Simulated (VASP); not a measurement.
# Ho3N (P3m1) in VASP: single point with PBE

Aim: the single point of Ho3N with PBE.

Everything below comes from runs of VASP 6.6.1. Logs are shortened: lines on timing, memory, paths and dates and some standing lists are left out, and cuts for length are marked.

**1. The cell of the first run**

The structure is trigonal, space group P3m1 (No. 156). The conventional cell has a = 3.594 Å, b = 3.594 Å, c = 9.233 Å, α = 90.00°, β = 90.00°, γ = 120.00°. Ho (site symmetry 3m) has 3 N at 2.23 Å within 2.9 Å. Within 2.9 Å of Ho (site symmetry 3m) lie 1 N at 2.18 Å. Within 4.7 Å of Ho (site symmetry 3m) lie 12 Ho at 3.53 to 3.97 Å and 3 N at 4.68 Å. Within 2.9 Å of N (site symmetry 3m) lie 4 Ho at 2.18 to 2.23 Å.

The cell was built from a structure type or drawn by symmetry, and may not be a known phase.

**2. Single point, PBE**

INCAR reads:

```
SYSTEM = Ho3N
ALGO = Normal ; EDIFF = 1E-6
ENCUT = 600 ; GGA = PE
GGA_COMPAT = .FALSE. ; ISIF = 2
ISMEAR = 0 ; LASPH = .TRUE.
LCHARG = .TRUE. ; LELF = .TRUE.
LMAXMIX = 6 ; LREAL = .FALSE.
LVHAR = .TRUE. ; LWAVE = .FALSE.
NBANDS = 24 ; NELM = 200
PREC = Accurate ; SIGMA = 0.1
```

KPOINTS reads:

```
k-points
0
G
  6 6 2
  0 0 0
```

POSCAR reads:

```
Ho3N
1.0
    3.5944731458      0.0000000000      0.0000000000
   -1.7972365729      3.1129050575      0.0000000000
    0.0000000000      0.0000000000      9.2327987687
Ho N
3 1
Direct
    0.6666666667      0.3333333333      0.4757552992
    0.0000000000      0.0000000000      0.7998157346
    0.3333333333      0.6666666667      0.1090770042
    0.0000000000      0.0000000000      0.5639835620
```

Potentials or basis: VASP PAW PBE potentials, release 64 (Ho_3, N), 4f in core.

On the command line:

```bash
cat potpaw_PBE.64/Ho_3/POTCAR potpaw_PBE.64/N/POTCAR > POTCAR
mpirun -np 1 vasp_std > vasp.out
```

OUTCAR:

```text
SYSTEM = Ho3N
   EDIFF = 1E-6
   ENCUT = 600
   GGA = PE
   ISIF = 2
   ISMEAR = 0
   LASPH = .TRUE.
   LREAL = .FALSE.
   NELM = 200
   PREC = Accurate

 ion  position               nearest neighbor table
   1  0.667  0.333  0.476-   4 2.23   4 2.23   4 2.23   2 3.64   2 3.64   2 3.64
   2  0.000  0.000  0.800-   4 2.18   3 3.53   3 3.53   3 3.53   1 3.64   1 3.64   1 3.64
   3  0.333  0.667  0.109-   2 3.53   2 3.53   2 3.53
   4  0.000  0.000  0.564-   2 2.18   1 2.23   1 2.23   1 2.23

  LATTYP: Found a hexagonal cell.
 ALAT       =     3.5944731458
 C/A-ratio  =     2.5686097501

  Lattice vectors:

 A1 = (   3.5944731458,   0.0000000000,   0.0000000000)
 A2 = (  -1.7972365729,   3.1129050575,   0.0000000000)
 A3 = (   0.0000000000,   0.0000000000,   9.2327987687)

Analysis of symmetry for initial positions (statically):
=====================================================================
 Subroutine PRICEL returns:
 Original cell was already a primitive cell.

 Routine SETGRP: Setting up the symmetry group for a
 hexagonal supercell.

 Subroutine GETGRP returns: Found  6 space group operations
 (whereof  6 operations were pure point group operations)
 out of a pool of 24 trial point group operations.

The static configuration has the point symmetry C_3v.

Analysis of symmetry for dynamics (positions and initial velocities):
=====================================================================
 Subroutine PRICEL returns:
 Original cell was already a primitive cell.

 Routine SETGRP: Setting up the symmetry group for a
 hexagonal supercell.

 Subroutine GETGRP returns: Found  6 space group operations
 (whereof  6 operations were pure point group operations)
 out of a pool of 24 trial point group operations.

The dynamic configuration has the point symmetry C_3v.

 Subroutine INISYM returns: Found  6 space group operations
 (whereof  6 operations are pure point group operations),
 and found     1 'primitive' translations

----------------------------------------------------------------------------------------

                                     Primitive cell

  volume of cell :     103.3081

  direct lattice vectors                    reciprocal lattice vectors
     3.594473146  0.000000000  0.000000000     0.278204888  0.160621667  0.000000000
    -1.797236573  3.112905057  0.000000000     0.000000000  0.321243334  0.000000000
     0.000000000  0.000000000  9.232798769     0.000000000  0.000000000  0.108309520

  length of vectors
     3.594473146  3.594473146  9.232798769     0.321243334  0.321243334  0.108309520

  position of ions in fractional coordinates (direct lattice)
     0.666666667  0.333333333  0.475755299
     0.000000000  0.000000000  0.799815735
     0.333333333  0.666666667  0.109077004
     0.000000000  0.000000000  0.563983562

  ion indices of the primitive-cell ions
   primitive index   ion index
                 1           1
                 2           2
                 3           3
                 4           4

----------------------------------------------------------------------------------------

 KPOINTS: k-points

Automatic generation of k-mesh.
 Grid dimensions read from file:
 generate k-points for:    6    6    2

 Generating k-lattice:

  Cartesian coordinates                     Fractional coordinates (reciprocal lattice)
     0.046367481  0.026770278  0.000000000     0.166666667 -0.000000000  0.000000000
     0.000000000  0.053540556  0.000000000     0.000000000  0.166666667  0.000000000
     0.000000000  0.000000000  0.054154760     0.000000000  0.000000000  0.500000000

  Length of vectors
     0.053540556  0.053540556  0.054154760

  Shift w.r.t. Gamma in fractional coordinates (k-lattice)
     0.000000000  0.000000000  0.000000000

 Subroutine IBZKPT returns following result:
 ===========================================

 Found     14 irreducible k-points:

 Following reciprocal coordinates:
            Coordinates               Weight
  0.000000  0.000000  0.000000      1.000000
  0.166667  0.000000  0.000000      6.000000
  0.333333  0.000000  0.000000      6.000000
  0.500000  0.000000  0.000000      3.000000
  0.166667  0.166667  0.000000      6.000000
  0.333333  0.166667  0.000000     12.000000
  0.333333  0.333333  0.000000      2.000000
  0.000000  0.000000  0.500000      1.000000
  0.166667  0.000000  0.500000      6.000000
  0.333333  0.000000  0.500000      6.000000
  0.500000  0.000000  0.500000      3.000000
  0.166667  0.166667  0.500000      6.000000
  0.333333  0.166667  0.500000     12.000000
  0.333333  0.333333  0.500000      2.000000
   k-points           NKPTS =     14   k-points in BZ     NKDIM =     14   number of bands    NBANDS=     24
   number of dos      NEDOS =    301   number of ions     NIONS =      4
   total plane-waves  NPLWV =  72000
   dimension x,y,z NGX =    30 NGY =   30 NGZ =   80
   dimension x,y,z NGXF=    60 NGYF=   60 NGZF=  160
   ions per type =               3   1
   NGX,Y,Z   is equivalent  to a cutoff of  13.88, 13.88, 14.40 a.u.
   NGXF,Y,Z  is equivalent  to a cutoff of  27.75, 27.75, 28.81 a.u.
 SYSTEM =  Ho3N
   PREC   = accura    normal or accurate (medium, high low for compatibility)
   ISTART =      0    job   : 0-new  1-cont  2-samecut
   ICHARG =      2    charge: 1-file 2-atom 10-const
   ISPIN  =      1    spin polarized calculation?
   LNONCOLLINEAR =      F non collinear calculations
   LSORBIT =      F    spin-orbit coupling
   LASPH  =      T    aspherical Exc in radial PAW
   ENCUT  =  600.0 eV  44.10 Ry    6.64 a.u.   7.18  7.18 18.44*2*pi/ulx,y,z
   NELM   =    200;   NELMIN=  2; NELMDL= -5     # of ELM steps
   EDIFF  = 0.1E-05   stopping-criterion for ELM
   LREAL  =      F    real-space projection
   EDIFFG = 0.1E-04   stopping-criterion for IOM
   NSW    =      0    number of steps for IOM
   IBRION =     -1    ionic relax: 0-MD 1-quasi-New 2-CG
   NFREE  =      0    steps in history (QN), initial steepest desc. (CG)
   ISIF   =      2    stress and relaxation
   ISYM   =      2    0-nonsym 1-usesym 2-fastsym
   POTIM  = 0.5000    time-step for ionic-motion
   TEBEG  =    0.0;   TEEND  =   0.0 temperature during run
   PSTRESS=    0.0 pullay stress
   NELECT =      32.0000    total number of electrons
   NUPDOWN=      -1.0000    fix difference up-down
   EMIN   =  10.00;   EMAX   =-10.00  energy-range for DOS
   EFERMI =   0.00;   METHOD = LEGACY
   ISMEAR =     0;   SIGMA  =   0.10  broadening in eV -4-tet -1-fermi 0-gaus
   EFERMI_NEDOS =   21; number of points for ismear=-14 and -15
   IALGO  =     38    algorithm
   IMIX   =      4    mixing-type and parameters
     AMIX     =   0.40;   BMIX     =  1.00
     AMIX_MAG =   1.60;   BMIX_MAG =  1.00
  volume/ion in A,a.u.               =      25.83       174.29
  Fermi-wavevector in a.u.,A,eV,Ry     =   1.107677  2.093207 16.693660  1.226949
  Thomas-Fermi vector in A             =   2.244195
   LORBIT       =      0    0 simple, 1 ext, 2 COOP (PROOUT), +10 PAW based schemes
   GGA     = PE    functional components
   LHFCALC =     F    Hartree Fock is set to
   AEXX    =    0.0000 exact exchange contribution
   IVDW    =     0    specifies the selected vdW correction
   LEPSILON=     F    determine dielectric tensor
   LRPA    =     F    only Hartree local field effects (RPA)
 non-spin polarized calculation
 Gauss-broadening in eV      SIGMA  =   0.10
  energy-cutoff  :      600.00
  volume of cell :      103.31
 maximum number of plane-waves:      3471
 NGX is ok and might be reduce to    30
   NGX = 15   NGY = 15   NGZ = 37

 number of electron      31.9999998 magnetization

 Free energy of the ion-electron system (eV)
  ---------------------------------------------------
  ext. energy  EPLUGINS =         0.00000000
  ---------------------------------------------------
  free energy    TOTEN  =       -24.61797902 eV

  energy without entropy =      -24.60985833  energy(sigma->0) =      -24.61391868

 E-fermi :   3.0435     XC(G=0):  -9.7575

 val. band max:        2.9456659149   @ k =   0.3333   0.3333   0.0000
 cond. band min:       3.1193970308   @ k =   0.3333   0.1667   0.0000
 fundamental gap:      0.1737311160
 Fermi energy:         3.0434935189

 k-point     1 :       0.0000    0.0000    0.0000
  band No.  band energies     occupation
      1     -21.2269      2.00000
      2     -21.0241      2.00000
      3     -21.0241      2.00000
      4     -20.9467      2.00000
      5     -20.5476      2.00000
      6     -20.5476      2.00000
[... 16 lines left out ...]
     23       6.9242      0.00000
     24       6.9246      0.00000

 k-point     2 :       0.1667    0.0000    0.0000
  band No.  band energies     occupation
      1     -21.2094      2.00000
      2     -21.1316      2.00000
      3     -21.0483      2.00000
      4     -20.9269      2.00000
      5     -20.6552      2.00000
      6     -20.5733      2.00000
[... 16 lines left out ...]
     23       6.3260      0.00000
     24       6.5514      0.00000

 k-point     3 :       0.3333    0.0000    0.0000
  band No.  band energies     occupation
      1     -21.3354      2.00000
      2     -21.1756      2.00000
      3     -21.0963      2.00000
      4     -21.0093      2.00000
      5     -20.8501      2.00000
      6     -20.6882      2.00000
[... 16 lines left out ...]
     23       6.5545      0.00000
     24       7.3224      0.00000
[... 244 lines left out ...]
 k-point    13 :       0.3333    0.1667    0.5000
  band No.  band energies     occupation
      1     -21.3807      2.00000
      2     -21.1786      2.00000
      3     -21.1512      2.00000
      4     -21.0687      2.00000
      5     -20.8925      2.00000
      6     -20.7109      2.00000
[... 16 lines left out ...]
     23       6.8153      0.00000
     24       7.2881      0.00000

 k-point    14 :       0.3333    0.3333    0.5000
  band No.  band energies     occupation
      1     -21.3179      2.00000
      2     -21.3049      2.00000
      3     -21.1391      2.00000
      4     -21.0430      2.00000
      5     -20.8467      2.00000
      6     -20.8229      2.00000
[... 16 lines left out ...]
     23       6.4465      0.00000
     24       6.5128      0.00000

------------------------ aborting loop because EDIFF is reached ----------------------------------------

  FORCE on cell =-STRESS in cart. coord.  units (eV):
  Direction    XX          YY          ZZ          XY          YZ          ZX
  --------------------------------------------------------------------------------------
  -------------------------------------------------------------------------------------
  Total        0.3833461      0.3833461      0.5034178      0.0000000      0.0000000     -0.0000000
  in kB        5.9452092      5.9452092      7.8073684      0.0000000      0.0000000     -0.0000000
  external PRESSURE =       6.5659289 kB  Pullay stress =       0.0000000 kB

 VOLUME and BASIS-vectors are now :
 -----------------------------------------------------------------------------
  energy-cutoff  :      600.00
  volume of cell :      103.31
      direct lattice vectors                 reciprocal lattice vectors
     3.594473146  0.000000000  0.000000000     0.278204888  0.160621667  0.000000000
    -1.797236573  3.112905057  0.000000000     0.000000000  0.321243334  0.000000000
     0.000000000  0.000000000  9.232798769     0.000000000  0.000000000  0.108309520

 POSITION                                       TOTAL-FORCE (eV/Angst)
 -----------------------------------------------------------------------------------
      1.79724      1.03764      4.39255        -0.000000     -0.000000     -0.071693
      0.00000      0.00000      7.38454         0.000000     -0.000000      0.146446
     -0.00000      2.07527      1.00709        -0.000000      0.000000     -0.039890
      0.00000      0.00000      5.20715         0.000000      0.000000     -0.034863
 -----------------------------------------------------------------------------------
    total drift:                                0.000000      0.000000     -0.000753

  FREE ENERGIE OF THE ION-ELECTRON SYSTEM (eV)
  ---------------------------------------------------
  free  energy   TOTEN  =       -24.6179790184 eV

  energy  without entropy=      -24.6098583322  energy(sigma->0) =      -24.61391868
```

Wall time 67 s (1 thread of Intel Xeon Platinum 8259CL at 2.50GHz (Skylake/Cascade Lake), shared host); peak memory 0.26 GiB.

What came out:

| Quantity | Value |
| --- | --- |
| Free energy | -24.6180 eV |
| Pressure | 0.7 GPa |
| Largest force | 0.146 eV/Å |
| Band gap on the k mesh | zero (bands 16 and 17 overlap by 0.01 eV) |

Forces in eV/Å, atoms in the order of the input:
```
Ho   0.000  0.000 -0.072
Ho   0.000  0.000  0.146
Ho   0.000  0.000 -0.040
N    0.000  0.000 -0.035
```

Caveat: spin-orbit coupling is left out, which moves the levels of the heavy elements; the 4f electrons are frozen in the core, so they carry no moment and show no levels; the run has no spin polarisation. Spin polarisation is off, so any magnetic state and its effect on volume and gap are missing.
